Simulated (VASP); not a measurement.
Wanted: the native input for a VASP 6.6.1 run.

```yaml
Task: single point
Functional: PBE
Potentials_or_basis: VASP PAW PBE potentials, release 64 (In_d, O)
Cutoff: 520 eV
k_mesh: 12 × 12 × 2
Occupations: gaussian, width 0.03 eV
Spin: no spin polarisation
Dipole_correction: no
Further_INCAR_settings: ALGO = Normal; EDIFF = 1e-07; NBANDS = 27
```

The structure of InO lies in POSCAR:

```
InO
1.0
    3.7299029054      0.0000000000      0.0000000000
   -1.8649514527      3.2301906697      0.0000000000
    0.0000000000      0.0000000000     17.1472680000
In O
2 2
Direct
    0.6666666667      0.3333333333      0.5900210000
    0.6666666667      0.3333333333      0.4099790000
    0.0000000000      0.0000000000      0.6398670000
    0.0000000000      0.0000000000      0.3601330000
```

This cell differs from its parent crystal: strain +0.080 along x and y, +0.080 along z.

The input as run:

INCAR

```
SYSTEM = InO
ALGO = Normal ; EDIFF = 1E-7
ENCUT = 520 ; GGA = PE
ISIF = 2 ; ISMEAR = 0
LASPH = .True. ; LCHARG = .False.
LREAL = .False. ; LWAVE = .False.
NBANDS = 27 ; NELM = 80
PREC = Accurate ; SIGMA = 0.03
```

KPOINTS

```
k-points
0
Gamma
  12 12 2
  0 0 0
```

Potentials or basis: VASP PAW PBE potentials, release 64 (In_d, O).

Command:

```sh
$ cat potpaw_PBE.64/In_d/POTCAR potpaw_PBE.64/O/POTCAR > POTCAR
$ mpirun -np 1 vasp_std > vasp.out
```

Results of the run:

| Quantity | Value |
| --- | --- |
| Largest force | 1.292 eV/Å |
| Band gap on the k mesh | 0.19 eV (least direct gap 0.53 eV) |

Caveat: the cell differs from its parent crystal (strain +0.080 along x and y, +0.080 along z); there is no dipole correction, which matters where the two faces differ; spin-orbit coupling is left out, which moves the levels of the heavy elements.

It took 2.7 min on 1 thread of Intel(R) Xeon(R) 6975P-C (Granite Rapids), on a shared host, peak memory 0.4 GiB.
